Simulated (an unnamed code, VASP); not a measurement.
# One calculation of MgO, two programs

```xyz
2
Lattice="0.0000 2.1351 2.1351 2.1672 0.0000 2.1351 2.1672 2.1351 0.0000" Properties=species:S:1:pos:R:3 pbc="T T T"
Mg    0.0000    0.0000    0.0000
O     2.1672    2.1351    2.1351
```

Change from the starting cell: strain +0.0150 x Voigt [1, 0, 0, 0, 0, 0], atoms carried along.

Alike in both runs: task single point; functional r2SCAN; k mesh 10 × 10 × 10; occupations gaussian, width 0.05 eV; no spin polarisation.

|  | VASP | unnamed code |
| --- | --- | --- |
| version | VASP 6.6.1 | unnamed code |
| potentials or method | VASP PAW PBE potentials, release 64 (Mg_sv, O) | scalar-relativistic, plane waves, PAW |
| plane-wave cutoff (eV) | 920 | 500 |
| valence electrons in the cell | 16 | 16 |

```tsv
	VASP	unnamed code	unnamed code less VASP
gap on the k mesh at the Fermi level (eV)	5.08	5.06	-0.019
least direct gap on the mesh (eV)	5.08	5.06	-0.019
pressure (GPa)	-8.4	-9.0	-0.58
traceless stress, the component that is largest in VASP (GPa)	-1.40	-1.42	-0.019
```

VASP's potentials were made for PBE, not for r2SCAN.

Cost of the runs:

- unnamed code: 1.6 s of wall time on 1 thread (processor not recorded), started by `dft run input.yaml --threads 1 --pin off --max-ram 1228MiB --backend cpu --events-out ev --progress --plain --runs-dir out`.

Each time is that of a single run on a host shared with other jobs, which can slow it. A run may also have computed things that aren't shown. The unnamed code was a development build. These times show the scale of the cost.
